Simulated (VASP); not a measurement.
# Hf (Im-3m) in VASP: single point with PBE

Aim: the single point of Hf with PBE.

Everything below comes from runs of VASP 6.6.1. Logs are shortened: lines on timing, memory, paths and dates and some standing lists are left out, and cuts for length are marked.

### 1 The cell of the first run

Symmetry: Im-3m, No. 229, cubic system. Conventional cell: a = 3.554 Å, b = 3.554 Å, c = 3.554 Å, α = 90.00°, β = 90.00°, γ = 90.00°. Hf (site symmetry m-3m) has 14 Hf at 3.08 to 3.55 Å within 4.1 Å.

This isn't the form of Hf at room conditions, which is hcp.

### 2 Single point, PBE

INCAR

```
SYSTEM = Hf
  ALGO = Normal
  EDIFF = 1E-6
  ENCUT = 500
  GGA = PE
  GGA_COMPAT = .FALSE.
  ISIF = 2
  ISMEAR = 0
  LASPH = .TRUE.
  LCHARG = .FALSE.
  LREAL = .FALSE.
  LWAVE = .FALSE.
  NBANDS = 11
  NELM = 120
  PREC = Accurate
  SIGMA = 0.05
```

KPOINTS

```
k-points
0
G
  16 16 16
  0 0 0
```

POSCAR

```
Hf
1.0
   -1.7770478250      1.7770478250      1.7770478250
    1.7770478250     -1.7770478250      1.7770478250
    1.7770478250      1.7770478250     -1.7770478250
Hf
1
Direct
    0.0000000000      0.0000000000      0.0000000000
```

Potentials or basis: VASP PAW PBE potentials, release 64 (Hf_pv).

Command:

```console
> cat potpaw_PBE.64/Hf_pv/POTCAR > POTCAR
> mpirun -np 1 vasp_std > vasp.out
```

OUTCAR:

```text
SYSTEM = Hf
   EDIFF = 1E-6
   ENCUT = 500
   GGA = PE
   ISIF = 2
   ISMEAR = 0
   LASPH = .TRUE.
   LREAL = .FALSE.
   NELM = 120
   PREC = Accurate

 ion  position               nearest neighbor table
   1  0.000  0.000  0.000-

  LATTYP: Found a body centered cubic cell.
 ALAT       =     3.5540956500

  Lattice vectors:

 A1 = (  -1.7770478250,   1.7770478250,   1.7770478250)
 A2 = (   1.7770478250,  -1.7770478250,   1.7770478250)
 A3 = (   1.7770478250,   1.7770478250,  -1.7770478250)

Analysis of symmetry for initial positions (statically):
=====================================================================
 Subroutine PRICEL returns:
 Original cell was already a primitive cell.

 Routine SETGRP: Setting up the symmetry group for a
 body centered cubic supercell.

 Subroutine GETGRP returns: Found 48 space group operations
 (whereof 48 operations were pure point group operations)
 out of a pool of 48 trial point group operations.

The static configuration has the point symmetry O_h .

Analysis of symmetry for dynamics (positions and initial velocities):
=====================================================================
 Subroutine PRICEL returns:
 Original cell was already a primitive cell.

 Routine SETGRP: Setting up the symmetry group for a
 body centered cubic supercell.

 Subroutine GETGRP returns: Found 48 space group operations
 (whereof 48 operations were pure point group operations)
 out of a pool of 48 trial point group operations.

The dynamic configuration has the point symmetry O_h .

 Subroutine INISYM returns: Found 48 space group operations
 (whereof 48 operations are pure point group operations),
 and found     1 'primitive' translations

----------------------------------------------------------------------------------------

                                     Primitive cell

  volume of cell :      22.4470

  direct lattice vectors                    reciprocal lattice vectors
    -1.777047825  1.777047825  1.777047825     0.000000000  0.281365528  0.281365528
     1.777047825 -1.777047825  1.777047825     0.281365528  0.000000000  0.281365528
     1.777047825  1.777047825 -1.777047825     0.281365528  0.281365528  0.000000000

  length of vectors
     3.077937120  3.077937120  3.077937120     0.397910946  0.397910946  0.397910946

  position of ions in fractional coordinates (direct lattice)
     0.000000000  0.000000000  0.000000000

  ion indices of the primitive-cell ions
   primitive index   ion index
                 1           1

----------------------------------------------------------------------------------------

 KPOINTS: k-points

Automatic generation of k-mesh.
 Grid dimensions read from file:
 generate k-points for:   16   16   16

 Generating k-lattice:

  Cartesian coordinates                     Fractional coordinates (reciprocal lattice)
     0.000000000  0.017585346  0.017585346     0.062500000  0.000000000  0.000000000
     0.017585346  0.000000000  0.017585346     0.000000000  0.062500000  0.000000000
     0.017585346  0.017585346  0.000000000     0.000000000  0.000000000  0.062500000

  Length of vectors
     0.024869434  0.024869434  0.024869434

  Shift w.r.t. Gamma in fractional coordinates (k-lattice)
     0.000000000  0.000000000  0.000000000

 Subroutine IBZKPT returns following result:
 ===========================================

 Found    145 irreducible k-points:

 Following reciprocal coordinates:
            Coordinates               Weight
  0.000000  0.000000  0.000000      1.000000
  0.062500  0.000000  0.000000     12.000000
  0.125000  0.000000  0.000000     12.000000
  0.187500  0.000000  0.000000     12.000000
  0.250000  0.000000  0.000000     12.000000
  0.312500  0.000000  0.000000     12.000000
[... 16 lines left out ...]
  0.187500  0.187500  0.000000     24.000000
  0.250000  0.187500  0.000000     48.000000
 [... further k-points ...]
   k-points           NKPTS =    145   k-points in BZ     NKDIM =    145   number of bands    NBANDS=     11
   number of dos      NEDOS =    301   number of ions     NIONS =      1
   total plane-waves  NPLWV =  13824
   dimension x,y,z NGX =    24 NGY =   24 NGZ =   24
   dimension x,y,z NGXF=    48 NGYF=   48 NGZF=   48
   ions per type =               1
   NGX,Y,Z   is equivalent  to a cutoff of  12.96, 12.96, 12.96 a.u.
   NGXF,Y,Z  is equivalent  to a cutoff of  25.93, 25.93, 25.93 a.u.
 SYSTEM =  Hf
   PREC   = accura    normal or accurate (medium, high low for compatibility)
   ISTART =      0    job   : 0-new  1-cont  2-samecut
   ICHARG =      2    charge: 1-file 2-atom 10-const
   ISPIN  =      1    spin polarized calculation?
   LNONCOLLINEAR =      F non collinear calculations
   LSORBIT =      F    spin-orbit coupling
   LASPH  =      T    aspherical Exc in radial PAW
   ENCUT  =  500.0 eV  36.75 Ry    6.06 a.u.   5.61  5.61  5.61*2*pi/ulx,y,z
   NELM   =    120;   NELMIN=  2; NELMDL= -5     # of ELM steps
   EDIFF  = 0.1E-05   stopping-criterion for ELM
   LREAL  =      F    real-space projection
   EDIFFG = 0.1E-04   stopping-criterion for IOM
   NSW    =      0    number of steps for IOM
   IBRION =     -1    ionic relax: 0-MD 1-quasi-New 2-CG
   NFREE  =      0    steps in history (QN), initial steepest desc. (CG)
   ISIF   =      2    stress and relaxation
   ISYM   =      2    0-nonsym 1-usesym 2-fastsym
   POTIM  = 0.5000    time-step for ionic-motion
   TEBEG  =    0.0;   TEEND  =   0.0 temperature during run
   PSTRESS=    0.0 pullay stress
   NELECT =      10.0000    total number of electrons
   NUPDOWN=      -1.0000    fix difference up-down
   EMIN   =  10.00;   EMAX   =-10.00  energy-range for DOS
   EFERMI =   0.00;   METHOD = LEGACY
   ISMEAR =     0;   SIGMA  =   0.05  broadening in eV -4-tet -1-fermi 0-gaus
   EFERMI_NEDOS =   21; number of points for ismear=-14 and -15
   IALGO  =     38    algorithm
   IMIX   =      4    mixing-type and parameters
     AMIX     =   0.40;   BMIX     =  1.00
     AMIX_MAG =   1.60;   BMIX_MAG =  1.00
  volume/ion in A,a.u.               =      22.45       151.48
  Fermi-wavevector in a.u.,A,eV,Ry     =   1.250323  2.362769 21.270107  1.563309
  Thomas-Fermi vector in A             =   2.384323
   LORBIT       =      0    0 simple, 1 ext, 2 COOP (PROOUT), +10 PAW based schemes
   GGA     = PE    functional components
   LHFCALC =     F    Hartree Fock is set to
   AEXX    =    0.0000 exact exchange contribution
   IVDW    =     0    specifies the selected vdW correction
   LEPSILON=     F    determine dielectric tensor
   LRPA    =     F    only Hartree local field effects (RPA)
 non-spin polarized calculation
 Gauss-broadening in eV      SIGMA  =   0.05
  energy-cutoff  :      500.00
  volume of cell :       22.45
 maximum number of plane-waves:       586
   NGX = 11   NGY = 11   NGZ = 11

 number of electron      10.0000001 magnetization

 Free energy of the ion-electron system (eV)
  ---------------------------------------------------
  ext. energy  EPLUGINS =         0.00000000
  ---------------------------------------------------
  free energy    TOTEN  =        -9.74569076 eV

  energy without entropy =       -9.74428366  energy(sigma->0) =       -9.74498721

 E-fermi :   4.5499     XC(G=0): -11.2676

 val. band max:        4.5377347481   @ k =   0.2500   0.2500   0.0000
 cond. band min:       4.5743276055   @ k =   0.3125   0.1250   0.1250
 fundamental gap:      0.0365928574
 Fermi energy:         4.5499343391

 k-point     1 :       0.0000    0.0000    0.0000
  band No.  band energies     occupation
      1     -25.2909      2.00000
      2     -25.2909      2.00000
      3     -25.2909      2.00000
      4      -2.4728      2.00000
      5       6.0817      0.00000
      6       6.0817      0.00000
      7       6.0817      0.00000
      8       8.8517      0.00000
      9       8.8517      0.00000
     10      17.8217      0.00000
     11      17.8217      0.00000

 k-point     2 :       0.0625    0.0000    0.0000
  band No.  band energies     occupation
      1     -25.3239      2.00000
      2     -25.3012      2.00000
      3     -25.2910      2.00000
      4      -2.3286      2.00000
      5       5.9792      0.00000
      6       6.0427      0.00000
      7       6.2233      0.00000
      8       8.6840      0.00000
      9       8.8497      0.00000
     10      17.8114      0.00000
     11      17.9608      0.00000

 k-point     3 :       0.1250    0.0000    0.0000
  band No.  band energies     occupation
      1     -25.4168      2.00000
      2     -25.3303      2.00000
      3     -25.2914      2.00000
      4      -1.9109      2.00000
      5       5.7041      0.00000
      6       5.8762      0.00000
      7       6.6436      0.00000
      8       8.3760      0.00000
      9       8.8557      0.00000
     10      17.8091      0.00000
     11      18.2864      0.00000

 k-point     4 :       0.1875    0.0000    0.0000
  band No.  band energies     occupation
      1     -25.5529      2.00000
      2     -25.3737      2.00000
      3     -25.2920      2.00000
      4      -1.2666      2.00000
      5       5.3308      0.00000
      6       5.5239      0.00000
      7       7.3278      0.00000
      8       8.2425      0.00000
      9       8.8972      0.00000
     10      17.8069      0.00000
     11      18.4376      0.00000

 k-point     5 :       0.2500    0.0000    0.0000
  band No.  band energies     occupation
      1     -25.7093      2.00000
      2     -25.4242      2.00000
      3     -25.2927      2.00000
      4      -0.4845      2.00000
      5       4.9364      0.00000
      6       5.1052      0.00000
      7       8.2489      0.00000
      8       8.3483      0.00000
      9       9.0002      0.00000
     10      17.7990      0.00000
     11      17.9173      0.00000
[... 211 lines left out ...]
 k-point    21 :       0.3750    0.1250   -0.0000
  band No.  band energies     occupation
      1     -26.0367      2.00000
      2     -25.5806      2.00000
      3     -25.3372      2.00000
      4       1.5465      2.00000
      5       4.1346      2.00000
      6       4.9656      0.00000
      7       8.5397      0.00000
      8       9.7099      0.00000
      9      12.0825      0.00000
     10      14.3833      0.00000
     11      16.1505      0.00000

 k-point    22 :       0.4375    0.1250    0.0000
  band No.  band energies     occupation
      1     -26.0595      2.00000
      2     -25.5934      2.00000
      3     -25.3376      2.00000
      4       1.6163      2.00000
      5       4.0926      2.00000
      6       5.1618      0.00000
      7       8.5009      0.00000
      8       9.8218      0.00000
      9      12.5631      0.00000
     10      13.9322      0.00000
     11      15.8906      0.00000

 k-point    23 :       0.1875    0.1875    0.0000
  band No.  band energies     occupation
      1     -25.8454      2.00000
      2     -25.4855      2.00000
      3     -25.3493      2.00000
      4       0.6508      2.00000
      5       4.3772      2.00000
      6       4.7255      0.00000
      7       8.0591      0.00000
      8       9.5202      0.00000
      9       9.8142      0.00000
     10      16.7464      0.00000
     11      17.8213      0.00000

 k-point    24 :       0.2500    0.1875    0.0000
  band No.  band energies     occupation
      1     -25.9259      2.00000
      2     -25.5531      2.00000
      3     -25.3598      2.00000
      4       1.3917      2.00000
      5       4.1025      2.00000
      6       4.5980      0.17395
      7       8.2729      0.00000
      8       9.5676      0.00000
      9      10.9841      0.00000
     10      15.5090      0.00000
     11      17.8145      0.00000

 [... further k-points ...]
[... 5 lines left out ...]
  --------------------------------------------------------------------------------------
  -------------------------------------------------------------------------------------
  Total       -0.1708202     -0.1708202     -0.1708202     -0.0000000     -0.0000000      0.0000000
  in kB      -12.1924915    -12.1924915    -12.1924915     -0.0000000     -0.0000000      0.0000000
  external PRESSURE =     -12.1924915 kB  Pullay stress =       0.0000000 kB

 VOLUME and BASIS-vectors are now :
 -----------------------------------------------------------------------------
  energy-cutoff  :      500.00
  volume of cell :       22.45
      direct lattice vectors                 reciprocal lattice vectors
    -1.777047825  1.777047825  1.777047825     0.000000000  0.281365528  0.281365528
     1.777047825 -1.777047825  1.777047825     0.281365528  0.000000000  0.281365528
     1.777047825  1.777047825 -1.777047825     0.281365528  0.281365528  0.000000000

 POSITION                                       TOTAL-FORCE (eV/Angst)
 -----------------------------------------------------------------------------------
      0.00000      0.00000      0.00000        -0.000000      0.000000     -0.000000
 -----------------------------------------------------------------------------------
    total drift:                                0.000000      0.000000      0.000000

  FREE ENERGIE OF THE ION-ELECTRON SYSTEM (eV)
  ---------------------------------------------------
  free  energy   TOTEN  =        -9.7456907562 eV

  energy  without entropy=       -9.7442836551  energy(sigma->0) =       -9.74498721
```

Run time: 22 s. Hardware: 1 thread of Intel Xeon 8481C, shared host; peak memory 0.16 GiB.

What came out:

```yaml
Free_energy: -9.7457 eV
Pressure: -1.2 GPa
Band_gap_on_the_k_mesh: zero (bands 5 and 6 overlap by 2.26 eV)
```

Caveat: spin-orbit coupling is left out, which moves the levels of the heavy elements.

The gap in the log of VASP goes by the Fermi energy; the results here count the filled bands.